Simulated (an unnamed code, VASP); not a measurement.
CaO in VASP and in the unnamed code

The input INCAR:

```
SYSTEM = CaO
AGGAC = 1.0 ; AGGAX = 1.0
ALDAC = 0.0 ; ALDAX = 1.0
ALGO = Normal ; EDIFF = 1E-6
ENCUT = 600 ; GGA = B5
GGA_COMPAT = .FALSE. ; ISIF = 2
ISMEAR = 0 ; LASPH = .TRUE.
LCHARG = .FALSE. ; LREAL = .FALSE.
LWAVE = .FALSE. ; NBANDS = 15
NELM = 120 ; PREC = Accurate
SIGMA = 0.01
```

File KPOINTS:

```
k-points
0
G
  6 6 6
  0 0 0
```

POSCAR

```
CaO
1.0
    0.0000000000      2.4065000000      2.4065000000
    2.4065000000      0.0000000000      2.4065000000
    2.4065000000      2.4065000000      0.0000000000
Ca O
1 1
Direct
    0.0000000000      0.0000000000      0.0000000000
    0.5000000000      0.5000000000      0.5000000000
```

Input for the unnamed code:

```yaml
crystal:
  lattice:
    - [0.0, 2.4065, 2.4065]
    - [2.4065, 0.0, 2.4065]
    - [2.4065, 2.4065, 0.0]
  atoms:
    - { symbol: Ca, position: [0.0, 0.0, 0.0] }
    - { symbol: O, position: [0.5, 0.5, 0.5] }
basis:
  ecutwfc: 510.0
kpoints:
  mp_grid:
    grid: [6, 6, 6]
    shift: [0.0, 0.0, 0.0]
hamiltonian:
  xc: blyp
  pseudopotentials:
    kind: paw
scf:
  max_iter: 100
  convergence:
    dr2_threshold: 1.0e-08
  occupations:
    method: fixed
output:
  eigenvalues: true
```

Alike in both runs: task single point; functional BLYP; k mesh 6 × 6 × 6; no spin polarisation.

```csv
,VASP,unnamed code
version,VASP 6.6.1,unnamed code
potentials or method,"VASP PAW PBE potentials, release 64 (Ca_sv, O), cutoff 600 eV","plane waves, PAW"
occupations,"gaussian, width 0.01 eV",fixed
valence electrons in the cell,16,16
```

|  | VASP | unnamed code | unnamed code less VASP |
| --- | --- | --- | --- |
| gap on the k mesh at the Fermi level (eV) | 3.73 | 3.75 | +0.022 |

VASP's potentials were made for PBE, not for BLYP.
